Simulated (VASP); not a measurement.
## NaF: single point with LDA

The system is NaF.

```
Na F
1.0
     3.86807    0.00000    0.00000
    -1.93403    3.34984    0.00000
     0.00000    0.00000    4.55141
Na F
2 2
Direct
  0.33333 0.66667 0.25000
  0.66667 0.33333 0.75000
  0.66667 0.33333 0.25000
  0.33333 0.66667 0.75000
```

```
Program             : VASP 6.6.1
Task                : single point
Functional          : LDA
Potentials or basis : VASP PAW LDA potentials, release 64 (Na_pv, F)
Cutoff              : 600 eV
k mesh              : 3 × 3 × 2
Occupations         : gaussian, width 0.01 eV
Spin                : no spin polarisation
```

```yaml
Pressure: -2.6 GPa
Band_gap_on_the_k_mesh: 5.37 eV
```

Stress tensor (GPa, compression positive):
```
-2.46  0.00  0.00
 0.00 -2.46  0.00
 0.00  0.00 -2.87
```

Levels at points of the mesh, in eV from the valence-band top:
```csv
k point,band 11,band 12,band 13,band 14,band 15,band 16,band 17,band 18
"(0.00, 0.00, 0.00)",-0.62,-0.30,-0.30,0.00,5.37,12.58,12.60,15.17
"(0.00, 0.00, 0.50)",-0.47,-0.47,-0.47,-0.47,7.68,7.68,16.08,16.08
```

It took 3.3 s on 1 thread of Intel(R) Xeon(R) 6975P-C (Granite Rapids) (shared host), peak memory 0.15 GiB.

Caveat: the k points lie up to 0.69 Å⁻¹ apart.
